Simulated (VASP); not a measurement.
# Li3GeN in VASP: notebook

The runs below take Li3GeN through single point, relaxation of cell and atoms, with PBE.

Everything below comes from runs of VASP 6.6.1. Logs are shortened: lines on timing, memory, paths and dates and some standing lists are left out, and cuts for length are marked.

### 1 The cell of the first run

The structure is trigonal, space group R-3m (No. 166). Conventional cell: a = 5.535 Å, b = 5.535 Å, c = 7.053 Å, α = 90.00°, β = 90.00°, γ = 120.00°. Within 2.6 Å of Li (site symmetry 2/m) lie 2 N at 1.98 Å. Within 3.6 Å of Ge (site symmetry -3m) lie 12 Li at 2.77 to 2.84 Å and 8 N at 3.41 to 3.53 Å. Within 2.6 Å of N (site symmetry -3m) lie 6 Li at 1.98 Å.

The cell was generated, and may not be a known phase.

### 2 Single point, PBE

The input, INCAR:

```
ALGO = Normal
EDIFF = 1E-6
ENCUT = 750
GGA = PE
GGA_COMPAT = False
ISIF = 2
ISMEAR = 0
LASPH = True
LCHARG = True
LELF = True
LREAL = False
LVHAR = True
LWAVE = False
NBANDS = 22
NELM = 120
PREC = Accurate
SIGMA = 0.2
```

The input, KPOINTS:

```
k-points
0
Gamma
  4 4 4
```

The input, POSCAR:

```
Li3GeN
1.0
    2.7676084703      1.5978794954      2.3511492877
   -2.7676084703      1.5978794954      2.3511492877
    0.0000000000     -3.1957589907      2.3511492877
Li Ge N
3 1 1
Direct
    0.0000000000      0.0000000000      0.5000000000
    0.5000000000      0.0000000000      0.0000000000
    0.0000000000      0.5000000000      0.0000000000
    0.5000000000      0.5000000000      0.5000000000
    0.0000000000      0.0000000000      0.0000000000
```

Potentials or basis: VASP PAW PBE potentials, release 64 (Li_sv, Ge_d, N).

Command:

```console
$ cat potpaw_PBE.64/Li_sv/POTCAR potpaw_PBE.64/Ge_d/POTCAR potpaw_PBE.64/N/POTCAR > POTCAR
$ mpirun -np 1 vasp_std > vasp.out
```

OUTCAR:

```text
EDIFF = 1E-6
   ENCUT = 750
   GGA = PE
   ISIF = 2
   ISMEAR = 0
   LASPH = True
   LREAL = False
   NELM = 120
   PREC = Accurate

 ion  position               nearest neighbor table
   1  0.000  0.000  0.500-   5 1.98   5 1.98
   2  0.500  0.000  0.000-   5 1.98   5 1.98
   3  0.000  0.500  0.000-   5 1.98   5 1.98
   4  0.500  0.500  0.500-
   5  0.000  0.000  0.000-   1 1.98   1 1.98   3 1.98   2 1.98   3 1.98   2 1.98

  LATTYP: Found a trigonal (rhomboedric) cell.
 ALAT       =     3.9674649967
 COS(alpha) =     0.0267753726

  Lattice vectors:

 A1 = (   2.7676084703,   1.5978794954,   2.3511492877)
 A2 = (  -2.7676084703,   1.5978794954,   2.3511492877)
 A3 = (   0.0000000000,  -3.1957589907,   2.3511492877)

Analysis of symmetry for initial positions (statically):
=====================================================================
 Subroutine PRICEL returns:
 Original cell was already a primitive cell.

 Routine SETGRP: Setting up the symmetry group for a
 trigonal (rhombohedral) supercell.

 Subroutine GETGRP returns: Found 12 space group operations
 (whereof 12 operations were pure point group operations)
 out of a pool of 12 trial point group operations.

The static configuration has the point symmetry D_3d.

Analysis of symmetry for dynamics (positions and initial velocities):
=====================================================================
 Subroutine PRICEL returns:
 Original cell was already a primitive cell.

 Routine SETGRP: Setting up the symmetry group for a
 trigonal (rhombohedral) supercell.

 Subroutine GETGRP returns: Found 12 space group operations
 (whereof 12 operations were pure point group operations)
 out of a pool of 12 trial point group operations.

The dynamic configuration has the point symmetry D_3d.

 Subroutine INISYM returns: Found 12 space group operations
 (whereof 12 operations are pure point group operations),
 and found     1 'primitive' translations

----------------------------------------------------------------------------------------

                                     Primitive cell

  volume of cell :      62.3850

  direct lattice vectors                    reciprocal lattice vectors
     2.767608470  1.597879495  2.351149288     0.180661392  0.104304904  0.141774636
    -2.767608470  1.597879495  2.351149288    -0.180661392  0.104304904  0.141774636
     0.000000000 -3.195758991  2.351149288     0.000000000 -0.208609807  0.141774636

  length of vectors
     3.967464997  3.967464997  3.967464997     0.252226285  0.252226285  0.252226285

  position of ions in fractional coordinates (direct lattice)
     0.000000000  0.000000000  0.500000000
     0.500000000  0.000000000  0.000000000
     0.000000000  0.500000000  0.000000000
     0.500000000  0.500000000  0.500000000
     0.000000000  0.000000000  0.000000000

  ion indices of the primitive-cell ions
   primitive index   ion index
                 1           1
                 2           2
                 3           3
                 4           4
                 5           5

----------------------------------------------------------------------------------------

 KPOINTS: k-points

Automatic generation of k-mesh.
 Grid dimensions read from file:
 generate k-points for:    4    4    4

 Generating k-lattice:

  Cartesian coordinates                     Fractional coordinates (reciprocal lattice)
     0.045165348  0.026076226  0.035443659     0.250000000  0.000000000  0.000000000
    -0.045165348  0.026076226  0.035443659     0.000000000  0.250000000  0.000000000
     0.000000000 -0.052152452  0.035443659     0.000000000  0.000000000  0.250000000

  Length of vectors
     0.063056571  0.063056571  0.063056571

  Shift w.r.t. Gamma in fractional coordinates (k-lattice)
     0.000000000  0.000000000  0.000000000

 Subroutine IBZKPT returns following result:
 ===========================================

 Found     13 irreducible k-points:

 Following reciprocal coordinates:
            Coordinates               Weight
  0.000000  0.000000  0.000000      1.000000
  0.250000  0.000000  0.000000      6.000000
  0.500000  0.000000  0.000000      3.000000
  0.250000  0.250000  0.000000      6.000000
  0.500000  0.250000  0.000000     12.000000
 -0.250000  0.250000  0.000000      6.000000
  0.500000  0.500000  0.000000      3.000000
  0.250000  0.250000  0.250000      2.000000
  0.500000  0.250000  0.250000      6.000000
 -0.250000  0.250000  0.250000      6.000000
  0.500000  0.500000  0.250000      6.000000
 -0.250000  0.500000  0.250000      6.000000
  0.500000  0.500000  0.500000      1.000000
   k-points           NKPTS =     13   k-points in BZ     NKDIM =     13   number of bands    NBANDS=     22
   number of dos      NEDOS =    301   number of ions     NIONS =      5
   total plane-waves  NPLWV =  46656
   dimension x,y,z NGX =    36 NGY =   36 NGZ =   36
   dimension x,y,z NGXF=    72 NGYF=   72 NGZF=   72
   ions per type =               3   1   1
   NGX,Y,Z   is equivalent  to a cutoff of  15.08, 15.08, 15.08 a.u.
   NGXF,Y,Z  is equivalent  to a cutoff of  30.17, 30.17, 30.17 a.u.
 SYSTEM =  unknown system
   PREC   = accura    normal or accurate (medium, high low for compatibility)
   ISTART =      0    job   : 0-new  1-cont  2-samecut
   ICHARG =      2    charge: 1-file 2-atom 10-const
   ISPIN  =      1    spin polarized calculation?
   LNONCOLLINEAR =      F non collinear calculations
   LSORBIT =      F    spin-orbit coupling
   LASPH  =      T    aspherical Exc in radial PAW
   ENCUT  =  750.0 eV  55.12 Ry    7.42 a.u.   8.86  8.86  8.86*2*pi/ulx,y,z
   NELM   =    120;   NELMIN=  2; NELMDL= -5     # of ELM steps
   EDIFF  = 0.1E-05   stopping-criterion for ELM
   LREAL  =      F    real-space projection
   EDIFFG = 0.1E-04   stopping-criterion for IOM
   NSW    =      0    number of steps for IOM
   IBRION =     -1    ionic relax: 0-MD 1-quasi-New 2-CG
   NFREE  =      0    steps in history (QN), initial steepest desc. (CG)
   ISIF   =      2    stress and relaxation
   ISYM   =      2    0-nonsym 1-usesym 2-fastsym
   POTIM  = 0.5000    time-step for ionic-motion
   TEBEG  =    0.0;   TEEND  =   0.0 temperature during run
   PSTRESS=    0.0 pullay stress
   NELECT =      28.0000    total number of electrons
   NUPDOWN=      -1.0000    fix difference up-down
   EMIN   =  10.00;   EMAX   =-10.00  energy-range for DOS
   EFERMI =   0.00;   METHOD = LEGACY
   ISMEAR =     0;   SIGMA  =   0.20  broadening in eV -4-tet -1-fermi 0-gaus
   EFERMI_NEDOS =   21; number of points for ismear=-14 and -15
   IALGO  =     38    algorithm
   IMIX   =      4    mixing-type and parameters
     AMIX     =   0.40;   BMIX     =  1.00
     AMIX_MAG =   1.60;   BMIX_MAG =  1.00
  volume/ion in A,a.u.               =      12.48        84.20
  Fermi-wavevector in a.u.,A,eV,Ry     =   1.253432  2.368643 21.376003  1.571092
  Thomas-Fermi vector in A             =   2.387285
   LORBIT       =      0    0 simple, 1 ext, 2 COOP (PROOUT), +10 PAW based schemes
   GGA     = PE    functional components
   LHFCALC =     F    Hartree Fock is set to
   AEXX    =    0.0000 exact exchange contribution
   IVDW    =     0    specifies the selected vdW correction
   LEPSILON=     F    determine dielectric tensor
   LRPA    =     F    only Hartree local field effects (RPA)
 non-spin polarized calculation
 Gauss-broadening in eV      SIGMA  =   0.20
  energy-cutoff  :      750.00
  volume of cell :       62.38
 maximum number of plane-waves:      2921
   NGX = 17   NGY = 17   NGZ = 17

 number of electron      27.9999983 magnetization

 Free energy of the ion-electron system (eV)
  ---------------------------------------------------
  ext. energy  EPLUGINS =         0.00000000
  ---------------------------------------------------
  free energy    TOTEN  =       -18.85939023 eV

  energy without entropy =      -18.79910319  energy(sigma->0) =      -18.82924671

 E-fermi :   3.1678     XC(G=0):  -9.6499

 val. band max:        3.0608017155   @ k =   0.5000   0.2500   0.0000
 cond. band min:       3.2125455165   @ k =  -0.2500   0.5000   0.2500
 fundamental gap:      0.1517438010
 Fermi energy:         3.1677809398

 k-point     1 :       0.0000    0.0000    0.0000
  band No.  band energies     occupation
      1     -41.3202      2.00000
      2     -41.2609      2.00000
      3     -41.2609      2.00000
      4     -21.4083      2.00000
      5     -21.4083      2.00000
      6     -21.4024      2.00000
[... 14 lines left out ...]
     21      13.4457      0.00000
     22      14.0168      0.00000

 k-point     2 :       0.2500    0.0000    0.0000
  band No.  band energies     occupation
      1     -41.3124      2.00000
      2     -41.2682      2.00000
      3     -41.2608      2.00000
      4     -21.4086      2.00000
      5     -21.4069      2.00000
      6     -21.4030      2.00000
[... 14 lines left out ...]
     21      12.0644      0.00000
     22      14.0539      0.00000

 k-point     3 :       0.5000    0.0000    0.0000
  band No.  band energies     occupation
      1     -41.3001      2.00000
      2     -41.2801      2.00000
      3     -41.2606      2.00000
      4     -21.4090      2.00000
      5     -21.4064      2.00000
      6     -21.4036      2.00000
[... 14 lines left out ...]
     21      13.3822      0.00000
     22      14.3115      0.00000
[... 201 lines left out ...]
 k-point    12 :      -0.2500    0.5000    0.2500
  band No.  band energies     occupation
      1     -41.2886      2.00000
      2     -41.2804      2.00000
      3     -41.2706      2.00000
      4     -21.4078      2.00000
      5     -21.4070      2.00000
      6     -21.4034      2.00000
[... 14 lines left out ...]
     21      13.2197      0.00000
     22      14.7456      0.00000

 k-point    13 :       0.5000    0.5000    0.5000
  band No.  band energies     occupation
      1     -41.2843      2.00000
      2     -41.2771      2.00000
      3     -41.2771      2.00000
      4     -21.4076      2.00000
      5     -21.4076      2.00000
      6     -21.4041      2.00000
[... 14 lines left out ...]
     21      15.0704      0.00000
     22      15.5459      0.00000

------------------------ aborting loop because EDIFF is reached ----------------------------------------

  FORCE on cell =-STRESS in cart. coord.  units (eV):
  Direction    XX          YY          ZZ          XY          YZ          ZX
  --------------------------------------------------------------------------------------
  -------------------------------------------------------------------------------------
  Total        0.2387546      0.2387546     -0.2415842      0.0000000     -0.0000000     -0.0000000
  in kB        6.1317194      6.1317194     -6.2043888      0.0000000     -0.0000000     -0.0000000
  external PRESSURE =       2.0196833 kB  Pullay stress =       0.0000000 kB

 VOLUME and BASIS-vectors are now :
 -----------------------------------------------------------------------------
  energy-cutoff  :      750.00
  volume of cell :       62.38
      direct lattice vectors                 reciprocal lattice vectors
     2.767608470  1.597879495  2.351149288     0.180661392  0.104304904  0.141774636
    -2.767608470  1.597879495  2.351149288    -0.180661392  0.104304904  0.141774636
     0.000000000 -3.195758991  2.351149288     0.000000000 -0.208609807  0.141774636

 POSITION                                       TOTAL-FORCE (eV/Angst)
 -----------------------------------------------------------------------------------
      0.00000     -1.59788      1.17557        -0.000000      0.000000      0.000000
      1.38380      0.79894      1.17557         0.000000      0.000000      0.000000
     -1.38380      0.79894      1.17557        -0.000000      0.000000      0.000000
      0.00000      0.00000      3.52672         0.000000     -0.000000     -0.000000
      0.00000      0.00000      0.00000         0.000000      0.000000      0.000000
 -----------------------------------------------------------------------------------
    total drift:                               -0.000000     -0.000000      0.000000

  FREE ENERGIE OF THE ION-ELECTRON SYSTEM (eV)
  ---------------------------------------------------
  free  energy   TOTEN  =       -18.8593902339 eV

  energy  without entropy=      -18.7991031874  energy(sigma->0) =      -18.82924671
```

It took 26 s on 1 thread of Intel Xeon (Emerald Rapids), shared host; peak memory 0.22 GiB.

Results:

| Item | Value |
| --- | --- |
| Free energy | -18.8594 eV |
| Pressure | 0.2 GPa |
| Band gap on the k mesh | zero (bands 14 and 15 overlap by 3.31 eV) |

Levels at points of the mesh, in eV from the Fermi level:
| k point | band 10 | band 11 | band 12 | band 13 | band 14 | band 15 | band 16 | band 17 | band 18 | band 19 |
| --- | --- | --- | --- | --- | --- | --- | --- | --- | --- | --- |
| (0.00, 0.00, 0.00) | -8.18 | -2.61 | -2.61 | -2.52 | 1.75 | 1.89 | 1.89 | 5.26 | 5.26 | 7.20 |
| (0.50, 0.00, 0.00) | -8.41 | -1.91 | -1.91 | -1.67 | -0.99 | 0.94 | 1.12 | 4.78 | 7.34 | 7.91 |
| (0.50, 0.50, 0.00) | -7.70 | -3.42 | -3.38 | -1.65 | 0.86 | 0.96 | 1.99 | 4.74 | 5.75 | 6.26 |
| (0.50, 0.50, 0.50) | -6.93 | -2.18 | -2.04 | -2.04 | -1.57 | -1.56 | -1.56 | 7.56 | 8.03 | 8.03 |

Caveat: the k points lie up to 0.40 Å⁻¹ apart, too coarse for converged energies and pressures of a metal.

[end of part 1 of 2]

The gap in the log of VASP goes by the Fermi energy; the results here count the filled bands.